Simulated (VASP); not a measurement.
Wanted: the native input for a VASP 6.6.1 run.

* Task: single point
* Functional: PBE
* Potentials or basis: VASP PAW PBE potentials, release 64 (V_sv)
* Cutoff: 520 eV
* k mesh: 10 × 10 × 10
* Occupations: fermi-dirac, width 0.08 eV
* Spin: collinear spin, ferromagnetic start
* Starting moments: [1.5, 1.5] μB
* Dipole correction: no
* Further INCAR settings: ALGO = Normal; EDIFF = 1e-06; NBANDS = 24

The structure of V lies in POSCAR:

```
V
1.0
    0.0000000000      2.7782963117      2.7782963117
    2.7782963117      0.0000000000      2.7782963117
    2.7782963117      2.7782963117      0.0000000000
V
2
Direct
    0.0000000000      0.0000000000      0.0000000000
    0.2500000000      0.2500000000      0.2500000000
```

This cell differs from its parent crystal: volume scaled by 1.05.

These files were run (other wordings do the same):

INCAR

```
SYSTEM = V
PREC = Accurate ; ENCUT = 520
EDIFF = 1E-6 ; ISMEAR = -1
SIGMA = 0.08 ; LREAL = .FALSE.
LASPH = .TRUE. ; NELM = 150
ALGO = Normal ; ISIF = 2
LWAVE = .FALSE. ; LCHARG = .TRUE.
ISPIN = 2 ; MAGMOM = 1.5 1.5
LORBIT = 11 ; LMAXMIX = 4
GGA = PE ; LELF = .TRUE.
LVHAR = .TRUE. ; NBANDS = 24
```

KPOINTS

```
Automatic mesh
0
G
  10 10 10
  0 0 0
```

Potentials or basis: VASP PAW PBE potentials, release 64 (V_sv).

The run is started by

```console
$ cat potpaw_PBE.64/V_sv/POTCAR > POTCAR
$ mpirun -np 1 vasp_std > vasp.out
```

It gave:

```
Pressure                                              : -2.5 GPa
Net moment                                            : 3.83 μB per cell
Site moments                                          : V +1.72 μB
Valence electrons inside the program's atomic spheres : V 11.60
```

It took 49 s on 1 thread of Intel(R) Xeon(R) 6975P-C (Granite Rapids) (shared host), peak memory 0.22 GiB.
